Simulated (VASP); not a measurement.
# Ti2Ru (Fd-3m) in VASP: a series of runs, part 2 of 2

VASP 6.6.1.

**4. Relaxation of cell and atoms, PBE**

This run uses another cell than the first one, of 17.94 Å³/atom.

The input, INCAR:

```
PREC     = Accurate       # precision mode
ENCUT    = 500            # plane-wave cutoff, eV
EDIFF    = 1E-7           # SCF threshold, eV
ISMEAR   = 0              # smearing method
SIGMA    = 0.1            # smearing width, eV
LREAL    = False          # projectors in reciprocal space
LASPH    = True           # aspherical terms in the spheres
NELM     = 120            # most SCF steps
ALGO     = Normal         # electronic algorithm
ISIF     = 3              # what is computed and relaxed
LWAVE    = False          # write WAVECAR
LCHARG   = False          # write CHGCAR
GGA      = PE             # functional
IBRION   = 2              # ionic algorithm
NSW      = 90             # ionic steps
EDIFFG   = -0.04          # ionic threshold
GGA_COMPAT= False        
NELMIN   = 4
```

The input, KPOINTS:

```
Automatic mesh
0
Gamma
  4 4 4
```

The input, POSCAR:

```
Ti2Ru
1.0
    0.0000000000      3.7753003300      3.7753003300
    3.7753003300      0.0000000000      3.7753003300
    3.7753003300      3.7753003300      0.0000000000
Ti Ru
4 2
Direct
    0.1250000000      0.6250000000      0.1250000000
    0.1250000000      0.1250000000      0.1250000000
    0.6250000000      0.1250000000      0.1250000000
    0.1250000000      0.1250000000      0.6250000000
    0.7500000000      0.7500000000      0.7500000000
    0.5000000000      0.5000000000      0.5000000000
```

Potentials or basis: VASP PAW PBE potentials, release 64 (Ti_sv, Ru_pv).

On the command line:

```
> cat potpaw_PBE.64/Ti_sv/POTCAR potpaw_PBE.64/Ru_pv/POTCAR > POTCAR
> mpirun -np 1 vasp_std > vasp.out
```

OUTCAR:

```text
PREC = Accurate
   ENCUT = 500
   EDIFF = 1E-7
   ISMEAR = 0
   LREAL = False
   LASPH = True
   NELM = 120
   ISIF = 3
   GGA = PE
   IBRION = 2
   NSW = 90
   EDIFFG = -0.04
   NELMIN = 4

 ion  position               nearest neighbor table
   1  0.125  0.625  0.125-   2 2.67   4 2.67   2 2.67   3 2.67   4 2.67   3 2.67   6 3.13   5 3.13
                             5 3.13   6 3.13   5 3.13   6 3.13
   2  0.125  0.125  0.125-   1 2.67   3 2.67   4 2.67   4 2.67   1 2.67   3 2.67   5 3.13   6 3.13
                             5 3.13   6 3.13   5 3.13   6 3.13
   3  0.625  0.125  0.125-   2 2.67   4 2.67   1 2.67   1 2.67   2 2.67   4 2.67   6 3.13   5 3.13
                             6 3.13   5 3.13   6 3.13   5 3.13
   4  0.125  0.125  0.625-   2 2.67   1 2.67   2 2.67   3 2.67   1 2.67   3 2.67   5 3.13   5 3.13
                             6 3.13   6 3.13   5 3.13   6 3.13
   5  0.750  0.750  0.750-   1 3.13   3 3.13   4 3.13   1 3.13   2 3.13   3 3.13   2 3.13   3 3.13
                             4 3.13   1 3.13   2 3.13   4 3.13   6 3.27   6 3.27   6 3.27   6 3.27
   6  0.500  0.500  0.500-   1 3.13   2 3.13   4 3.13   2 3.13   3 3.13   4 3.13   1 3.13   2 3.13
                             3 3.13   1 3.13   3 3.13   4 3.13   5 3.27   5 3.27   5 3.27   5 3.27

  LATTYP: Found a face centered cubic cell.
 ALAT       =     7.5506006600

  Lattice vectors:

 A1 = (   0.0000000000,   3.7753003300,   3.7753003300)
 A2 = (   3.7753003300,   0.0000000000,   3.7753003300)
 A3 = (   3.7753003300,   3.7753003300,   0.0000000000)

Analysis of symmetry for initial positions (statically):
=====================================================================
 Subroutine PRICEL returns:
 Original cell was already a primitive cell.

 Routine SETGRP: Setting up the symmetry group for a
 face centered cubic supercell.

 Subroutine GETGRP returns: Found 48 space group operations
 (whereof 24 operations were pure point group operations)
 out of a pool of 48 trial point group operations.

The static configuration has the point symmetry T_d .
 The point group associated with its full space group is O_h .

Analysis of symmetry for dynamics (positions and initial velocities):
=====================================================================
 Subroutine PRICEL returns:
 Original cell was already a primitive cell.

 Routine SETGRP: Setting up the symmetry group for a
 face centered cubic supercell.

 Subroutine GETGRP returns: Found 48 space group operations
 (whereof 24 operations were pure point group operations)
 out of a pool of 48 trial point group operations.

The dynamic configuration has the point symmetry T_d .
 The point group associated with its full space group is O_h .

 Subroutine INISYM returns: Found 48 space group operations
 (whereof 24 operations are pure point group operations),
 and found     1 'primitive' translations

----------------------------------------------------------------------------------------

                                     Primitive cell

  volume of cell :     107.6179

  direct lattice vectors                    reciprocal lattice vectors
     0.000000000  3.775300330  3.775300330    -0.132439795  0.132439795  0.132439795
     3.775300330  0.000000000  3.775300330     0.132439795 -0.132439795  0.132439795
     3.775300330  3.775300330  0.000000000     0.132439795  0.132439795 -0.132439795

  length of vectors
     5.339080929  5.339080929  5.339080929     0.229392453  0.229392453  0.229392453

  position of ions in fractional coordinates (direct lattice)
     0.125000000  0.625000000  0.125000000
     0.125000000  0.125000000  0.125000000
[... 51 lines left out ...]
   number of dos      NEDOS =    301   number of ions     NIONS =      6
   total plane-waves  NPLWV =  64000
   dimension x,y,z NGX =    40 NGY =   40 NGZ =   40
   dimension x,y,z NGXF=    80 NGYF=   80 NGZF=   80
   ions per type =               4   2
   NGX,Y,Z   is equivalent  to a cutoff of  12.46, 12.46, 12.46 a.u.
   NGXF,Y,Z  is equivalent  to a cutoff of  24.91, 24.91, 24.91 a.u.
 SYSTEM =  unknown system
   PREC   = accura    normal or accurate (medium, high low for compatibility)
   ISTART =      0    job   : 0-new  1-cont  2-samecut
   ICHARG =      2    charge: 1-file 2-atom 10-const
   ISPIN  =      1    spin polarized calculation?
   LNONCOLLINEAR =      F non collinear calculations
   LSORBIT =      F    spin-orbit coupling
   LASPH  =      T    aspherical Exc in radial PAW
   ENCUT  =  500.0 eV  36.75 Ry    6.06 a.u.   9.73  9.73  9.73*2*pi/ulx,y,z
   NELM   =    120;   NELMIN=  4; NELMDL= -5     # of ELM steps
   EDIFF  = 0.1E-06   stopping-criterion for ELM
   LREAL  =      F    real-space projection
   EDIFFG = -.4E-01   stopping-criterion for IOM
   NSW    =     90    number of steps for IOM
   IBRION =      2    ionic relax: 0-MD 1-quasi-New 2-CG
   NFREE  =      1    steps in history (QN), initial steepest desc. (CG)
   ISIF   =      3    stress and relaxation
   ISYM   =      2    0-nonsym 1-usesym 2-fastsym
   POTIM  = 0.5000    time-step for ionic-motion
   TEBEG  =    0.0;   TEEND  =   0.0 temperature during run
   PSTRESS=    0.0 pullay stress
   NELECT =      76.0000    total number of electrons
   NUPDOWN=      -1.0000    fix difference up-down
   EMIN   =  10.00;   EMAX   =-10.00  energy-range for DOS
   EFERMI =   0.00;   METHOD = LEGACY
   ISMEAR =     0;   SIGMA  =   0.10  broadening in eV -4-tet -1-fermi 0-gaus
   EFERMI_NEDOS =   21; number of points for ismear=-14 and -15
   IALGO  =     38    algorithm
   IMIX   =      4    mixing-type and parameters
     AMIX     =   0.40;   BMIX     =  1.00
     AMIX_MAG =   1.60;   BMIX_MAG =  1.00
  volume/ion in A,a.u.               =      17.94       121.04
  Fermi-wavevector in a.u.,A,eV,Ry     =   1.457867  2.754969 28.917492  2.125376
  Thomas-Fermi vector in A             =   2.574618
   LORBIT       =      0    0 simple, 1 ext, 2 COOP (PROOUT), +10 PAW based schemes
   GGA     = PE    functional components
   LHFCALC =     F    Hartree Fock is set to
   AEXX    =    0.0000 exact exchange contribution
   IVDW    =     0    specifies the selected vdW correction
   LEPSILON=     F    determine dielectric tensor
   LRPA    =     F    only Hartree local field effects (RPA)
 conjugate gradient relaxation of ions
 non-spin polarized calculation
 Gauss-broadening in eV      SIGMA  =   0.10
  energy-cutoff  :      500.00
  volume of cell :      107.62
 maximum number of plane-waves:      2764
 NGX is ok and might be reduce to    40

--------------------------------------- Ionic step        1  -------------------------------------------

 number of electron      76.0000026 magnetization

 Free energy of the ion-electron system (eV)
  ---------------------------------------------------
  ext. energy  EPLUGINS =         0.00000000
  ---------------------------------------------------
  free energy    TOTEN  =       -47.75420775 eV

  energy without entropy =      -47.65693268  energy(sigma->0) =      -47.70557022

------------------------ aborting loop because EDIFF is reached ----------------------------------------

  FORCE on cell =-STRESS in cart. coord.  units (eV):
  Direction    XX          YY          ZZ          XY          YZ          ZX
  --------------------------------------------------------------------------------------
  -------------------------------------------------------------------------------------
  Total      -10.9679977    -10.9679977    -10.9679977     -0.0000000      0.0000000     -0.0000000
  in kB     -163.2876810   -163.2876810   -163.2876810     -0.0000000      0.0000000     -0.0000000
  external PRESSURE =    -163.2876810 kB  Pullay stress =       0.0000000 kB
[... 27 lines left out ...]
--------------------------------------- Ionic step        2  -------------------------------------------

 number of electron      76.0000006 magnetization

 E-fermi :  11.1906     XC(G=0): -13.1629

 val. band max:       11.1203228232   @ k =   0.5000   0.2500   0.0000
 cond. band min:      11.1953179162   @ k =   0.2500   0.2500   0.0000
 fundamental gap:      0.0749950930
 Fermi energy:        11.1906034070

 k-point     1 :       0.0000    0.0000    0.0000
  band No.  band energies     occupation
      1     -45.2247      2.00000
      2     -44.6583      2.00000
      3     -44.6583      2.00000
      4     -44.6583      2.00000
      5     -31.1827      2.00000
      6     -31.1827      2.00000
[... 452 lines left out ...]
--------------------------------------- Ionic step        4  -------------------------------------------

 number of electron      76.0000016 magnetization

 Free energy of the ion-electron system (eV)
  ---------------------------------------------------
  ext. energy  EPLUGINS =         0.00000000
  ---------------------------------------------------
  free energy    TOTEN  =       -48.66199243 eV

  energy without entropy =      -48.58801924  energy(sigma->0) =      -48.62500583

 E-fermi :   9.5984     XC(G=0): -12.5057

 val. band max:        9.5301108009   @ k =   0.5000   0.2500   0.0000
 cond. band min:       9.6049229764   @ k =   0.2500   0.2500   0.0000
 fundamental gap:      0.0748121755
 Fermi energy:         9.5984470403

 k-point     1 :       0.0000    0.0000    0.0000
  band No.  band energies     occupation
      1     -46.9296      2.00000
      2     -46.5557      2.00000
      3     -46.5557      2.00000
      4     -46.5557      2.00000
      5     -32.6763      2.00000
      6     -32.6763      2.00000
[... 406 lines left out ...]
  FREE ENERGIE OF THE ION-ELECTRON SYSTEM (eV)
  ---------------------------------------------------
  free  energy   TOTEN  =       -48.6619924286 eV

  energy  without entropy=      -48.5880192405  energy(sigma->0) =      -48.62500583

 reached required accuracy - stopping structural energy minimisation
```

Wall time 4.9 min (1 thread of Intel Xeon 8481C, shared host); peak memory 0.26 GiB.

Results:

* Free energy: -48.6620 eV
* Relaxed volume: 15.34 Å³/atom
* Relaxed cell: a = 5.068 Å, b = 5.068 Å, c = 5.068 Å, α = 60.00°, β = 60.00°, γ = 60.00°
* Space group after relaxing (to 0.1 Å): Fd-3m (No. 227)
* Energy gained by relaxing: 151.3 meV/atom
* Ionic steps: 4
* Pressure after relaxing: 0.0 GPa
* Band gap on the k mesh: zero (bands 38 and 39 overlap by 0.27 eV)

Step by step:
```
step  energy change (eV)  largest force (eV/Å)  pressure (GPa)  volume (Å³)
   1              0.0000                0.0000          -16.33       107.62
   2             -0.2348                0.0000           22.95        81.58
   3             -0.9074                0.0000           -0.46        92.31
   4             -0.9078                0.0000            0.02        92.02
```

Final structure:
```
CELL_PARAMETERS angstrom
0.00000 3.58333 3.58333
3.58333 0.00000 3.58333
3.58333 3.58333 0.00000
ATOMIC_POSITIONS crystal
Ti 0.12500 0.62500 0.12500
Ti 0.12500 0.12500 0.12500
Ti 0.62500 0.12500 0.12500
Ti 0.12500 0.12500 0.62500
Ru 0.75000 0.75000 0.75000
Ru 0.50000 0.50000 0.50000
```

Levels at points of the mesh, in eV from the Fermi level:
```
           k point  band 36  band 37  band 38  band 39  band 40  band 41
(0.00, 0.00, 0.00)    -1.07    -1.07     0.28     0.28     0.28     0.31
(0.50, 0.00, 0.00)    -0.43    -0.43    -0.21     0.06     0.06     0.48
(0.50, 0.50, 0.00)    -0.60    -0.08    -0.08     0.14     0.14     0.92
```

Caveat: the k points lie up to 0.38 Å⁻¹ apart in the final cell.

**5. Single point, PBE, collinear spin, ferromagnetic start**

The input, INCAR:

```
  ALGO = Normal
  EDIFF = 1E-6
  ENCUT = 500
  GGA = PE
  GGA_COMPAT = False
  ISIF = 2
  ISMEAR = 0
  ISPIN = 2
  LASPH = True
  LCHARG = True
  LELF = True
  LMAXMIX = 4
  LORBIT = 11
  LREAL = False
  LVHAR = True
  LWAVE = False
  MAGMOM = 1 1 1 1 1 1
  NBANDS = 51
  NELM = 200
  PREC = Accurate
  SIGMA = 0.1
```

The input, KPOINTS:

```
k-points
0
Gamma
  4 4 4
```

The input, POSCAR:

```
Ti2Ru
1.0
    0.0000000000      3.5832869043      3.5832869043
    3.5832869043      0.0000000000      3.5832869043
    3.5832869043      3.5832869043      0.0000000000
Ti Ru
4 2
Direct
    0.6250000000      0.1250000000      0.6250000000
    0.6250000000      0.6250000000      0.6250000000
    0.1250000000      0.6250000000      0.6250000000
    0.6250000000      0.6250000000      0.1250000000
    0.2500000000      0.2500000000      0.2500000000
    0.0000000000      0.0000000000      0.0000000000
```

On the command line:

```
> cat potpaw_PBE.64/Ti_sv/POTCAR potpaw_PBE.64/Ru_pv/POTCAR > POTCAR
> mpirun -np 1 vasp_std > vasp.out
```

It took 3.2 min on 1 thread of Intel Xeon 8481C, shared host; peak memory 0.3 GiB.

Results (log left out):

| Item | Value |
| --- | --- |
| Free energy | -48.6576 eV |
| Pressure | 0.1 GPa |
| Net moment | 1.05 μB per cell |
| Site moments | Ti +0.05; Ru +0.39 μB |
| Valence electrons inside the program's atomic spheres | Ti 10.50; Ru 12.37 |

Levels at points of the mesh, in eV from the Fermi level:
Spin up:
```tsv
k point	band 35	band 36	band 37	band 38	band 39	band 40	band 41	band 42
(0.00, 0.00, 0.00)	-1.44	-1.16	-1.16	0.21	0.21	0.21	0.23	0.23
(0.50, 0.00, 0.00)	-0.68	-0.47	-0.47	-0.33	0.04	0.04	0.46	1.48
(0.50, 0.50, 0.00)	-0.62	-0.62	-0.19	-0.19	0.11	0.11	0.88	0.88
```
Spin down:
| k point | band 35 | band 36 | band 37 | band 38 | band 39 | band 40 |
| --- | --- | --- | --- | --- | --- | --- |
| (0.00, 0.00, 0.00) | -1.22 | -0.99 | -0.99 | 0.36 | 0.36 | 0.36 |
| (0.50, 0.00, 0.00) | -0.59 | -0.39 | -0.39 | -0.11 | 0.09 | 0.09 |
| (0.50, 0.50, 0.00) | -0.58 | -0.58 | 0.01 | 0.01 | 0.20 | 0.20 |

Caveat: the k points lie up to 0.38 Å⁻¹ apart; a moment this small can come from the mesh or the smearing.

**6. The runs side by side**

| task | spin | cell | gap on the mesh (eV) | pressure (GPa) |
| --- | --- | --- | --- | --- |
| single point | off | a = 5.068 Å, angles 60.0°, 6 atoms | none | 0.0 |
| single point | off | a = 5.339 Å, angles 60.0°, 6 atoms | none | -16.3 |
| relaxation of cell and atoms | off | relaxed from a = 5.339 Å, angles 60.0°, 6 atoms | none | 0.0 |
| single point | collinear, ferromagnetic start | a = 5.068 Å, angles 60.0°, 6 atoms | none | 0.1 |

Alike in all rows: level PBE; potentials or basis VASP PAW PBE potentials, release 64 (Ti_sv, Ru_pv); k mesh 4 × 4 × 4; cutoff (eV) 500; smearing gaussian 0.1 eV.

Caveats: all runs use coarse meshes; a moment this small can come from the mesh or the smearing (at least some runs).

Absolute energies hang on the potentials; compare differences alone.

The gap in the log of VASP goes by the Fermi energy; the results here count the filled bands.